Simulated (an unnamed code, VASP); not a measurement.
**One calculation of GdN, two programs**

File POSCAR:

```
GdN
1.0
    0.0000000000      2.4865793985      2.4865793985
    2.4865793985      0.0000000000      2.4865793985
    2.4865793985      2.4865793985      0.0000000000
Gd N
1 1
Direct
    0.0000000000      0.0000000000      0.0000000000
    0.5000000000      0.5000000000      0.5000000000
```

File INCAR.step1:

```
ALGO = All
EDIFF = 1E-5
ENCUT = 880
GGA = PE
GGA_COMPAT = False
ISEARCH = 1
ISMEAR = 0
KPAR = 4
LASPH = True
LCHARG = False
LMAXMIX = 6
LREAL = False
LWAVE = True
NBANDS = 18
NELM = 300
PREC = Accurate
SIGMA = 0.05
```

INCAR.step2

```
ALGO = All
EDIFF = 1E-6
ENCUT = 880
GGA_COMPAT = False
ISEARCH = 1
ISIF = 2
ISMEAR = 0
ISTART = 1
KPAR = 4
LASPH = True
LCHARG = False
LMAXMIX = 6
LMIXTAU = True
LREAL = False
LWAVE = False
METAGGA = R2SCAN
NBANDS = 18
NELM = 300
PREC = Accurate
SIGMA = 0.05
```

Contents of KPOINTS:

```
k-points
0
Gamma
  12 12 12
```

Input for the unnamed code:

```yaml
crystal:
  lattice:
    - [0.0, 2.4865793985, 2.4865793985]
    - [2.4865793985, 0.0, 2.4865793985]
    - [2.4865793985, 2.4865793985, 0.0]
  atoms:
    - { symbol: Gd, position: [0.0, 0.0, 0.0] }
    - { symbol: "N", position: [0.5, 0.5, 0.5] }
basis:
  ecutwfc: 500
  ecutrho_ratio: 4
kpoints:
  mp_grid: { grid: [12, 12, 12] }
hamiltonian:
  xc: r2scan
scf:
  occupations: { method: gaussian, width: 0.05 }
output:
  forces: true
  stress: true
  eigenvalues: true
```

Alike in both runs: task single point; functional r2SCAN; k mesh 12 × 12 × 12; occupations gaussian, width 0.05 eV; no spin polarisation.

```csv
,VASP,unnamed code
version,VASP 6.6.1,unnamed code
potentials or method,"VASP PAW PBE potentials, release 64 (Gd, N)","scalar-relativistic, plane waves, PAW"
plane-wave cutoff (eV),880,500
valence electrons in the cell,23,23
```

```csv
,VASP,unnamed code,unnamed code less VASP
gap on the k mesh at the Fermi level (eV),none,none,-
pressure (GPa),-4.7,-2.7,+2.00
```

VASP's potentials were made for PBE, not for r2SCAN. A gap of «none» marks a metal or a gap that the smearing closes. The unnamed code's warnings: look outside group.

Neither program's run includes spin-orbit coupling.

How long it took:

|  | unnamed code | VASP |
| --- | --- | --- |
| wall time | 39 s | not given |
| run on | 2 threads | 4 cores (one MPI rank each) |
| processor | Intel Xeon at 2.7 GHz | AMD EPYC 7R13 (Zen 3) |
| launch command | `dft run input.yaml --threads 2 --pin off --max-ram 5120MiB --backend cpu --events-out ev --progress --plain --runs-dir out` | `mpirun -np 4 vasp_std > vasp.out` |

Each run was timed once on a host shared with other jobs, which can slow it. A run may also have computed things that aren't shown. The unnamed code was a development build.
